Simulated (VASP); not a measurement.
A run of VASP 6.6.1 is set up as follows.

INCAR

```
SYSTEM = Fe
PREC = Accurate
ENCUT = 690
EDIFF = 1E-6
ISMEAR = -1
SIGMA = 0.1
LREAL = .FALSE.
LASPH = .TRUE.
NELM = 120
ALGO = Normal
ISIF = 2
LWAVE = .FALSE.
LCHARG = .TRUE.
GGA = RE
LELF = .TRUE.
LVHAR = .TRUE.
NBANDS = 23
GGA_COMPAT = .FALSE.
```

The input KPOINTS:

```
regular mesh
0
G
  13 13 13
  0 0 0
```

The input POSCAR:

```
Fe
1.0
    0.0000000000      2.3503803785      2.3503803785
    2.3503803785      0.0000000000      2.3503803785
    2.3503803785      2.3503803785      0.0000000000
Fe
2
Direct
    0.1250000000      0.1250000000      0.1250000000
    0.8750000000      0.8750000000      0.8750000000
```

Potentials or basis: VASP PAW PBE potentials, release 64 (Fe_sv).

Command:

```console
$ cat potpaw_PBE.64/Fe_sv/POTCAR > POTCAR
$ mpirun -np 1 vasp_std > vasp.out
```

Q: Predict the pressure.

A: 23.5 GPa.

Q: Predict the band gap on the k mesh.

A: Zero (bands 16 and 17 overlap by 0.90 eV).

Caveat: the cell stands under pressure; the PAW data sets were made with another functional, which shifts forces and pressure a little; the run has no spin polarisation. Spin polarisation is off, so any magnetic state and its effect on volume and gap are missing.

Time and hardware: the revPBE single point behind this (2 atoms in its input) took 1.9 min on one MPI rank of Intel Xeon Platinum 8375C (Ice Lake). The host was shared with other jobs.
